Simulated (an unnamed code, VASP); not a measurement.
# Two plane-wave programs on Cd

Contents of INCAR:

```
  ALGO = Normal
  EDIFF = 1E-6
  ENCUT = 520
  GGA = PE
  ISIF = 2
  ISMEAR = -1
  LASPH = True
  LCHARG = False
  LREAL = False
  LWAVE = False
  NBANDS = 19
  NELM = 100
  PREC = Accurate
  SIGMA = 0.1
```

KPOINTS

```
k-points
0
Gamma
  20 20 9
```

The input POSCAR:

```
Cd
1.0
    3.1162341826      0.0000000000      0.0000000000
   -1.5581170913      2.6987379663      0.0000000000
    0.0000000000      0.0000000000      6.1543070099
Cd
2
Direct
    0.3333333333      0.6666666667      0.2500000000
    0.6666666667      0.3333333333      0.7500000000
```

Input for the unnamed code:

```yaml
crystal:
  lattice:
    - [3.1162341826, 0.0, 0.0]
    - [-1.5581170913, 2.6987379663, 0.0]
    - [0.0, 0.0, 6.1543070099]
  atoms:
    - { symbol: Cd, position: [0.3333333333, 0.6666666667, 0.25] }
    - { symbol: Cd, position: [0.6666666667, 0.3333333333, 0.75] }
hamiltonian:
  xc: pbe
  pseudopotentials:
    kind: paw
    paw:
      Cd: "pseudopotentials/Cd.paw"
basis:
  ecutwfc: 420
  fft_grid_basis: typed
kpoints:
  mp_grid: { grid: [20, 20, 9], shift: [0, 0, 0] }
magnetization:
  spin_polarized: false
scf:
  occupations: { method: fermi_dirac, width: 0.1 }
output:
  stress: true
```

Alike in both runs: task single point; functional PBE; k mesh 20 × 20 × 9; occupations fermi-dirac, width 0.1 eV; no spin polarisation.

|  | VASP | unnamed code |
| --- | --- | --- |
| version | VASP 6.6.1 | unnamed code |
| potentials or method | VASP PAW PBE potentials, release 64 (Cd) | plane waves (420 eV) with PAW, scalar-relativistic |
| plane-wave cutoff (eV) | 520 | 420 |
| valence electrons in the cell | 24 | 40 |

```tsv
	VASP	unnamed code	unnamed code less VASP
pressure (GPa)	-3.2	-3.4	-0.16
traceless stress, the component that is largest in VASP (GPa)	0.64	0.71	+0.074
```

VASP's potentials hold 24 valence electrons a cell and the unnamed code's 40, so a difference there can come from the potentials and not from the codes.
